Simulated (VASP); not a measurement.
Here is a VASP 6.6.1 calculation.

The input INCAR:

```
SYSTEM = SnS2
ALGO = Normal ; EDIFF = 1E-6
ENCUT = 500 ; GGA = PS
GGA_COMPAT = .False. ; ISIF = 2
ISMEAR = 0 ; LASPH = .True.
LCHARG = .False. ; LREAL = .False.
LWAVE = .False. ; NBANDS = 20
NELM = 120 ; PREC = Accurate
SIGMA = 0.01
```

The input KPOINTS:

```
k-points
0
Gamma
  6 6 4
  0 0 0
```

POSCAR

```
SnS2
1.0
    3.6390000000      0.0000000000      0.0000000000
   -1.8195000000      3.1514664400      0.0000000000
    0.0000000000      0.0000000000      5.8680000000
Sn S
1 2
Direct
    0.0000000000      0.0000000000      0.0000000000
    0.3333333333      0.6666666667      0.2500000000
    0.6666666667      0.3333333333      0.7500000000
```

Potentials or basis: VASP PAW PBE potentials, release 64 (Sn_d, S).

Command:

```bash
$ cat potpaw_PBE.64/Sn_d/POTCAR potpaw_PBE.64/S/POTCAR > POTCAR
$ mpirun -np 1 vasp_std > vasp.out
```

(1) Estimate the pressure.

(2) Predict the largest force.

## Answers

(1) 1.1 GPa.

(2) 0.093 eV/Å.

Caveat: the PAW data sets were made with another functional, which shifts forces and pressure a little; this functional lacks dispersion, which binds layers or chains, so the pressure and a relaxed spacing across them are unreliable.

Time and hardware: the PBEsol single point behind this (3 atoms in its input) took 46 s of wall time on one MPI rank of Intel Xeon 8259CL. The host was shared, so the time is rough.
